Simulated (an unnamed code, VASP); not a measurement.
## HfB in VASP and in the unnamed code

```
Hf B
1.0
    -0.00057    2.42030    2.42012
     2.42017   -0.00035    2.41991
     4.82569    4.82552    0.01394
Hf B
2 2
Direct
  0.50588 0.49680 0.24726
  0.50587 0.49678 0.74726
  0.00589 0.99678 0.99725
  0.00587 0.99678 0.49727
```

Change from the starting cell: atoms moved at random (sigma 0.05 Å), then relaxed.

Alike in both runs: functional PBE; k mesh 9 × 9 × 9; occupations gaussian, width 0.05 eV; no spin polarisation.

The unnamed code relaxed the structure, and its values are those at the end. VASP's run is a single point on that final structure, the one shown.

```csv
,VASP,unnamed code
version,VASP 6.6.1,unnamed code
potentials or method,"VASP PAW PBE potentials, release 64 (Hf_pv, B), cutoff 520 eV","scalar-relativistic, plane waves, PAW"
valence electrons in the cell,26,58
```

VASP gave:

| Item | Value |
| --- | --- |
| pressure (GPa) | 0.1 |

Problem. Estimate the unnamed code's values.

Solution. Pressure (GPa): 0.0.

With one functional, cell and mesh, what is left measures potentials, basis and numerics. VASP's potentials hold 26 valence electrons a cell and the unnamed code's 58, so a difference there can come from the potentials and not from the codes.

Neither program's run includes spin-orbit coupling.
